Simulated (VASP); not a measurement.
## H15C3N2: single point with r2SCAN

H15C3N2:

```
C H N
1.0
     8.25041    0.00000    0.00000
     0.00000    8.25041    0.00000
     0.00000    0.00000    8.25041
C H N
6 30 4
Direct
  0.08467 0.10296 0.72924
  0.24615 0.12948 0.80709
  0.59802 0.31937 0.40242
  0.46686 0.18683 0.39708
  0.50053 0.46404 0.01951
  0.45022 0.56454 0.87197
  0.02377 0.22304 0.70490
  0.10105 0.04085 0.60685
  0.00527 0.02105 0.79511
  0.31287 0.02717 0.86197
  0.33351 0.19964 0.72830
  0.22577 0.20154 0.91452
  0.53852 0.42701 0.36455
  0.62272 0.35430 0.53026
  0.70612 0.31853 0.33077
  0.50705 0.07681 0.46316
  0.35928 0.22544 0.46527
  0.42353 0.16514 0.27170
  0.61140 0.50899 0.07599
  0.40966 0.46776 0.11554
  0.52053 0.34253 0.97938
  0.33652 0.50468 0.82156
  0.41020 0.68606 0.90945
  0.54265 0.55574 0.78000
  0.00599 0.55590 0.48621
  0.07162 0.37512 0.44982
  0.88953 0.42538 0.43424
  0.44341 0.90015 0.21068
  0.33321 0.80634 0.33528
  0.52496 0.73623 0.31470
  0.99501 0.30774 0.14297
  0.06948 0.13614 0.13018
  0.89065 0.18215 0.06226
  0.77646 0.83759 0.86598
  0.92574 0.70672 0.82469
  0.78836 0.64874 0.95098
  0.98054 0.43904 0.50973
  0.42141 0.78329 0.25337
  0.96742 0.19101 0.16083
  0.86163 0.74646 0.91769
```

```json
{"Program": "VASP 6.6.1", "Task": "single point", "Functional": "r2SCAN", "Potentials or basis": "VASP PAW PBE potentials, release 64 (C, H, N)", "Cutoff": "580 eV", "k mesh": "1 × 1 × 1", "Occupations": "fermi-dirac, width 0.02 eV", "Spin": "no spin polarisation"}
```

```yaml
Pressure: -0.5 GPa
Largest_force: 3.568 eV/Å
Band_gap_on_the_k_mesh: 5.02 eV
```

Forces on the atoms (eV/Å):
```
C   -0.337 -0.289 -2.225
C    1.385  0.680  0.591
C   -1.421  0.754  1.647
C    0.482 -0.249  0.117
C   -0.091  0.837  0.015
C   -1.979 -0.967  0.516
H    0.376 -1.105  0.228
H   -0.232  0.662  0.938
H   -0.066  0.122  0.383
H   -0.385 -0.278 -0.792
H   -0.756 -0.612  0.644
H    0.064  0.723  0.331
H   -0.585  1.095 -0.644
H    0.419 -0.647 -0.439
H    0.498 -1.048 -0.297
H   -0.141  0.142 -0.806
H    0.178  0.256 -0.103
H    0.411 -0.276  0.509
H    0.133  0.026 -0.044
H   -0.093 -0.091 -0.161
H    0.166 -0.915  0.037
H    1.027  0.571  0.229
H    0.586 -0.078 -0.367
H    0.232  0.537 -0.357
H    0.570  0.730  0.252
H   -0.529  0.422  0.636
H   -1.618 -0.698 -0.795
H    0.479 -1.162  0.326
H   -0.045 -0.388  0.444
H   -1.554  1.122 -0.840
H    0.478  1.133  0.481
H    0.942 -0.969 -0.420
H    0.267 -0.801  0.466
H    1.887 -2.202  1.153
H    0.740 -0.403 -1.121
H    0.522  0.941 -0.323
N    1.707 -0.295 -0.056
N    1.122  0.390  0.109
N   -1.694  0.667 -0.526
N   -3.146  1.662  0.266
```

Stress tensor (GPa, compression positive):
```
-0.72  0.57 -0.36
 0.57 -0.26  0.98
-0.36  0.98 -0.52
```

Levels at points of the mesh, in eV from the valence-band top:
```tsv
k point	band 35	band 36	band 37	band 38	band 39	band 40
(0.00, 0.00, 0.00)	-0.33	-0.08	0.00	5.02	6.72	6.79
```

Wall time 8.7 min on 1 thread of Intel Xeon 8481C, with other jobs on the host, peak memory 0.76 GiB.

Caveat: the k points lie up to 0.76 Å⁻¹ apart; the atoms stand as in a frame of molecular dynamics; the PAW data sets were made with another functional, which shifts forces and pressure a little.
